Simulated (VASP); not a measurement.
## HCl: single point with PBEsol

Crystal: HCl.

```
H Cl
1.0
    -1.96441    1.97062    2.62816
     1.96441   -1.97062    2.62816
     1.96441    1.97062   -2.62816
H Cl
1 1
Cartesian
  0.0000 0.0000 3.7341
  0.0000 0.0000 5.0334
```

```
Program                : VASP 6.6.1
Task                   : single point
Functional             : PBEsol
Potentials or basis    : VASP PAW PBE potentials, release 64 (H_h, Cl)
Cutoff                 : 910 eV
k mesh                 : 8 × 8 × 8
Occupations            : gaussian, width 0.02 eV
Spin                   : no spin polarisation
Dipole correction      : no
Second run             : hard_potentials
Further INCAR settings : ALGO = Normal; EDIFF = 1e-06; NBANDS = 11
```

* Pressure: -0.2 GPa
* Largest force: 0.113 eV/Å
* Band gap on the k mesh: 5.09 eV, direct

Forces on the atoms (eV/Å):
```
H    0.000  0.000  0.113
Cl   0.000  0.000 -0.113
```

Stress tensor (GPa, compression positive):
```
-0.05  0.00  0.00
 0.00 -0.08  0.00
 0.00  0.00 -0.55
```

Levels at points of the mesh, in eV from the valence-band top:
| k point | band 1 | band 2 | band 3 | band 4 | band 5 | band 6 | band 7 | band 8 |
| --- | --- | --- | --- | --- | --- | --- | --- | --- |
| (0.00, 0.00, 0.00) | -14.10 | -3.64 | -0.01 | 0.00 | 5.09 | 10.39 | 11.81 | 11.84 |
| (0.50, 0.00, 0.00) | -13.78 | -4.50 | -1.02 | -0.29 | 7.26 | 9.00 | 11.16 | 11.64 |
| (0.00, 0.50, 0.00) | -13.77 | -4.50 | -1.02 | -0.29 | 7.26 | 8.99 | 11.17 | 11.60 |
| (0.50, 0.50, 0.00) | -13.71 | -4.18 | -1.72 | -0.45 | 5.91 | 9.14 | 12.69 | 13.10 |
| (0.50, 0.50, 0.50) | -13.60 | -4.97 | -0.76 | -0.75 | 5.57 | 9.63 | 12.59 | 15.86 |

It took 91 s on 1 thread of Intel(R) Xeon(R) Platinum 8259CL CPU @ 2.50GHz (Skylake/Cascade Lake) (shared host), peak memory 0.27 GiB.

Caveat: the PAW data sets were made with another functional, which shifts forces and pressure a little. PBEsol gaps usually lie below the measured ones, often by a third to a half.
